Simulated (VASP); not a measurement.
Input of a VASP 6.6.1 run:

INCAR

```
  PREC = Accurate
  ENCUT = 500
  EDIFF = 1E-6
  ISMEAR = -1
  SIGMA = 0.1
  LREAL = F
  LASPH = T
  NELM = 120
  ALGO = Normal
  ISIF = 2
  LWAVE = F
  LCHARG = T
  GGA = B5
  ALDAX = 1.0
  AGGAX = 1.0
  AGGAC = 1.0
  ALDAC = 0.0
  LELF = T
  LVHAR = T
  NBANDS = 20
  GGA_COMPAT = F
```

KPOINTS

```
regular mesh
0
Gamma
  11 11 9
```

The input POSCAR:

```
In
1.0
   -3.4117897917      3.8838170671      1.6510751952
    3.8838170671     -3.4117897917      1.6510751952
    2.7565597811      2.7565597811     -0.7865563758
In
2
Direct
    0.0067000097      0.9932999903      0.0000000000
    0.7432999903      0.2567000097      0.5000000000
```

Potentials or basis: VASP PAW PBE potentials, release 64 (In_d).

Run with:

```bash
$ cat potpaw_PBE.64/In_d/POTCAR > POTCAR
$ mpirun -np 1 vasp_std > vasp.out
```

Predict the largest force.

0.010 eV/Å.

Predict the band gap on the k mesh.

zero (bands 13 and 14 overlap by 5.34 eV).

What does it give for the pressure?

-1.4 GPa.

Stress tensor (GPa, compression positive):
```
-1.31  0.18 -0.05
 0.18 -1.31 -0.05
-0.05 -0.05 -1.48
```

Caveat: the PAW data sets were made with another functional, which shifts forces and pressure a little; spin-orbit coupling is left out, which moves the levels of the heavy elements.

Timing: the BLYP single point behind this (2 atoms in its input) needed 6.5 min on one MPI rank of virtual AMD Turin. The host was shared, so the time is rough.
